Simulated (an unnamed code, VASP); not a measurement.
Two plane-wave programs on KRuSe3

```
K Ru Se
1.0
     5.50539    0.00000    0.00000
     0.00000    5.50539    0.00000
     0.00000    0.00000    5.50539
K Ru Se
1 1 3
Cartesian
  0.0000 0.0000 0.0000
  2.7527 2.7527 2.7527
  2.7527 0.0000 0.0000
  0.0000 2.7527 0.0000
  0.0000 0.0000 2.7527
```

Change from the starting cell: species swapped into the NbAgO3 type (Pm-3m, No. 221).

Alike in both runs: functional PBE; k mesh 8 × 8 × 8; occupations gaussian, width 0.1 eV; collinear spin.

The unnamed code relaxed the structure, and its values are those at the end. VASP's run is a single point on that final structure, the one shown.

```csv
,VASP,unnamed code
version,VASP 6.6.1,unnamed code
potentials or method,"VASP PAW PBE potentials, release 64 (K_sv, Ru_pv, Se), cutoff 520 eV","scalar-relativistic, plane waves, PAW"
valence electrons in the cell,41,73
```

VASP gave:

* gap on the k mesh at the Fermi level (eV): none
* pressure (GPa): 0.1
* net moment per atom (μB): 0.55
* size of the moment on the site where the two differ most (μB): 2.94

What did the unnamed code give for the same quantities?

gap on the k mesh at the Fermi level (eV): none; pressure (GPa): 0.0; net moment per atom (μB): 0.53; size of the moment on the site where the two differ most (μB): 3.14.

Site moments also hang on the region over which each program counts them. A gap of «none» marks a metal or a gap that the smearing closes. The functional is the same, so the differences come from potentials, cutoffs and numerics. VASP's potentials hold 41 valence electrons a cell and the unnamed code's 73, so a difference there can come from the potentials and not from the codes.

Time and hardware:

|  | unnamed code | VASP |
| --- | --- | --- |
| wall time | 96 s | not given |
| run on | 1 thread | 1 core |
| processor | Arm Neoverse V1 | AMD EPYC 9R45 (Zen 5) |
| launch command | `dft run input.yaml --threads 1 --pin off --max-ram 2048MiB --backend cpu --events-out ev --progress --plain --runs-dir out` | `mpirun -np 1 vasp_std > vasp.out` |

Each time is that of a single run on a shared host, so it is rough. The unnamed code's time covers its whole relaxation, of 2 steps. The unnamed code was a development build. These times show the scale of the cost.
